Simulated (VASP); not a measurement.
Write the native input for VASP 6.6.1 that does the following.

* Task: single point
* Functional: PBE
* Potentials or basis: VASP PAW PBE potentials, release 64 (Ta_pv, Bi_d, O)
* Cutoff: 520 eV
* k mesh: 6 × 6 × 6
* Occupations: gaussian, width 0.01 eV
* Spin: no spin polarisation
* Dipole correction: no
* Further INCAR settings: ALGO = Fast; EDIFF = 1e-06; NBANDS = 76

The structure of TaBiO lies in POSCAR:

```
TaBiO
1.0
    6.0270790618      0.0000000000      0.0154134930
    0.0000000000      5.7058881346      0.0000000000
   -0.0021715435      0.0000000000      6.9766482009
Ta Bi O
4 4 4
Direct
    0.8636910012      0.9273043328      0.8593710536
    0.1363089988      0.4273043328      0.6406289464
    0.1363089988      0.0726956672      0.1406289464
    0.8636910012      0.5726956672      0.3593710536
    0.4109546167      0.7272507500      0.8996858943
    0.5890453833      0.2272507500      0.6003141057
    0.5890453833      0.2727492500      0.1003141057
    0.4109546167      0.7727492500      0.3996858943
    0.9217611002      0.7172846142      0.6341779945
    0.0782388998      0.2172846142      0.8658220055
    0.0782388998      0.2827153858      0.3658220055
    0.9217611002      0.7827153858      0.1341779945
```

One way to write it, as run:

INCAR

```
  ALGO = Fast
  EDIFF = 1E-6
  ENCUT = 520
  GGA = PE
  ISIF = 2
  ISMEAR = 0
  KPAR = 4
  LASPH = True
  LCHARG = True
  LREAL = False
  LVHAR = True
  LWAVE = False
  NBANDS = 76
  NELM = 60
  PREC = Accurate
  SIGMA = 0.01
```

KPOINTS

```
k-points
0
Gamma
  6 6 6
```

Potentials or basis: VASP PAW PBE potentials, release 64 (Ta_pv, Bi_d, O).

Launch:

```console
$ cat potpaw_PBE.64/Ta_pv/POTCAR potpaw_PBE.64/Bi_d/POTCAR potpaw_PBE.64/O/POTCAR > POTCAR
$ mpirun -np 4 vasp_std > vasp.out
```

Results of the run:

```
Pressure               : 0.2 GPa
Largest force          : 0.049 eV/Å
Band gap on the k mesh : zero (bands 64 and 65 overlap by 0.10 eV)
```

Caveat: spin-orbit coupling is left out, which moves the levels of the heavy elements.

Run time: 19 min on 4 MPI ranks on Oxide Virtual Turin-like Processor, with other jobs on the host, peak memory 1.1 GiB a rank.
